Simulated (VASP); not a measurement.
## Y: single point with PBE

Crystal: Y.

```xyz
2
Lattice="0.0000 3.4500 3.4500 3.4500 0.0000 3.4500 3.4500 3.4500 0.0000" Properties=species:S:1:pos:R:3 pbc="T T T"
Y    -0.8625   -0.8625   -0.8625
Y     0.8625    0.8625    0.8625
```

This isn't the form of Y at room conditions, which is hcp.

```yaml
Program: VASP 6.6.1
Task: single point
Functional: PBE
Potentials_or_basis: VASP PAW PBE potentials, release 64 (Y_sv)
Cutoff: 520 eV
k_mesh: 11 × 11 × 11
Occupations: fermi-dirac, width 0.1 eV
Spin: no spin polarisation
Dipole_correction: no
Further_INCAR_settings: ALGO = Normal; EDIFF = 1e-06; NBANDS = 18
```

- Pressure: 0.9 GPa
- Band gap on the k mesh: zero (bands 11 and 12 overlap by 0.67 eV)

Levels at points of the mesh, in eV from the Fermi level:
| k point | band 9 | band 10 | band 11 | band 12 | band 13 | band 14 |
| --- | --- | --- | --- | --- | --- | --- |
| (0.00, 0.00, 0.00) | -3.69 | -0.08 | -0.08 | 0.52 | 0.52 | 0.52 |

Wall time 76 s on 1 thread of Intel Xeon 8481C, on a shared host, peak memory 0.26 GiB.
